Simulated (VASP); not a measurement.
A run of VASP 6.6.1 is set up as follows.

Contents of INCAR:

```
SYSTEM = LiBr
PREC     = Accurate       ! precision mode
ENCUT    = 750            ! plane-wave cutoff, eV
EDIFF    = 1E-6           ! SCF threshold, eV
ISMEAR   = 0              ! smearing method
SIGMA    = 0.05           ! smearing width, eV
LREAL    = .FALSE.        ! projectors in reciprocal space
LASPH    = .TRUE.         ! aspherical terms in the spheres
NELM     = 120            ! most SCF steps
ALGO     = Normal         ! electronic algorithm
ISIF     = 2              ! what is computed and relaxed
LWAVE    = .FALSE.        ! write WAVECAR
LCHARG   = .TRUE.         ! write CHGCAR
GGA      = B5             ! functional
ALDAX    = 1.0          
AGGAX    = 1.0          
AGGAC    = 1.0          
ALDAC    = 0.0          
LELF     = .TRUE.         ! ELF
LVHAR    = .TRUE.       
NBANDS   = 12             ! bands
GGA_COMPAT= .FALSE.
```

File KPOINTS:

```
regular mesh
0
G
  8 8 8
  0 0 0
```

The input POSCAR:

```
LiBr
1.0
    0.0000000000      2.7506500000      2.7506500000
    2.7506500000      0.0000000000      2.7506500000
    2.7506500000      2.7506500000      0.0000000000
Br Li
1 1
Direct
    0.5000000000      0.5000000000      0.5000000000
    0.0000000000      0.0000000000      0.0000000000
```

Potentials or basis: VASP PAW PBE potentials, release 64 (Br, Li_sv).

Run with:

```bash
$ cat potpaw_PBE.64/Br/POTCAR potpaw_PBE.64/Li_sv/POTCAR > POTCAR
$ mpirun -np 1 vasp_std > vasp.out
```

(1) Estimate the band gap on the k mesh.

(2) What does it give for the pressure?

## Answers

(1) 5.12 eV, direct.

(2) 1.7 GPa.

Caveat: the PAW data sets were made with another functional, which shifts forces and pressure a little.

Cost: the BLYP single point behind this (2 atoms in its input) took 18 s of wall time on one MPI rank of Intel Xeon 6975P-C (Granite Rapids). The host was shared with other jobs.
